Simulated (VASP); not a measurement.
Set up this calculation in VASP 6.6.1, as the native input.

- Task: single point
- Functional: PBE
- Potentials or basis: VASP PAW PBE potentials, release 64 (Zn, Rh_pv)
- Cutoff: 520 eV
- k mesh: 8 × 8 × 8
- Occupations: fermi-dirac, width 0.1 eV
- Spin: no spin polarisation
- Dipole correction: no
- k mesh for the DOS: 12 × 12 × 12
- Occupations for the DOS: tetrahedron
- Further INCAR settings: ALGO = Normal; EDIFF = 1e-06

The system is Zn2Rh.

```
Zn Rh
1.0
    -2.06743    3.33163    3.39774
     4.13485    0.00000    0.00000
     2.06743    3.33163   -3.39774
Zn Rh
4 2
Cartesian
  2.0674 3.6715 -2.3173
  0.0000 2.9918 1.0805
  2.0674 2.9918 2.3173
  4.1348 3.6715 -1.0805
  2.0674 4.9974 0.3194
  2.0674 1.6658 -0.3194
```

The input as run:

POSCAR

```
Zn2Rh
1.0
   -2.0674250000      3.3316260000      3.3977370000
    4.1348500000      0.0000000000      0.0000000000
    2.0674250000      3.3316260000     -3.3977370000
Zn Rh
4 2
Direct
    0.2100000000      0.1590000000      0.8920000000
    0.6080000000      0.1590000000      0.2900000000
    0.7900000000      0.8410000000      0.1080000000
    0.3920000000      0.8410000000      0.7100000000
    0.7970000000      0.5470000000      0.7030000000
    0.2030000000      0.4530000000      0.2970000000
```

INCAR.step1

```
  ALGO = Normal
  EDIFF = 1E-6
  ENCUT = 520
  GGA = PE
  ISIF = 2
  ISMEAR = -1
  LASPH = True
  LCHARG = True
  LMAXMIX = 4
  LREAL = False
  LWAVE = False
  NBANDS = 48
  NELM = 100
  PREC = Accurate
  SIGMA = 0.1
```

KPOINTS.step1

```
k-points
0
Gamma
  8 8 8
```

INCAR.step2

```
  ALGO = Normal
  EDIFF = 1E-6
  ENCUT = 520
  GGA = PE
  ICHARG = 11
  ISIF = 2
  ISMEAR = -5
  LASPH = True
  LCHARG = False
  LMAXMIX = 4
  LORBIT = 11
  LREAL = False
  LWAVE = False
  NEDOS = 2001
  NELM = 100
  PREC = Accurate
  SIGMA = 0.1
```

KPOINTS.step2

```
k-points
0
Gamma
  12 12 12
```

Potentials or basis: VASP PAW PBE potentials, release 64 (Zn, Rh_pv).

Command:

```console
$ cat potpaw_PBE.64/Zn/POTCAR potpaw_PBE.64/Rh_pv/POTCAR > POTCAR
$ cp INCAR.step1 INCAR
$ cp KPOINTS.step1 KPOINTS
$ mpirun -np 1 vasp_std > vasp.out
$ cp INCAR.step2 INCAR
$ cp KPOINTS.step2 KPOINTS
$ mpirun -np 1 vasp_std > vasp.out
```

Results of the run:

| Item | Value |
| --- | --- |
| Valence electrons inside the program's atomic spheres | Zn 10.84; Rh 13.58 |

Wall time 28 min on 1 thread of Oxide Virtual Turin-like Processor, on a shared host, peak memory 0.88 GiB.
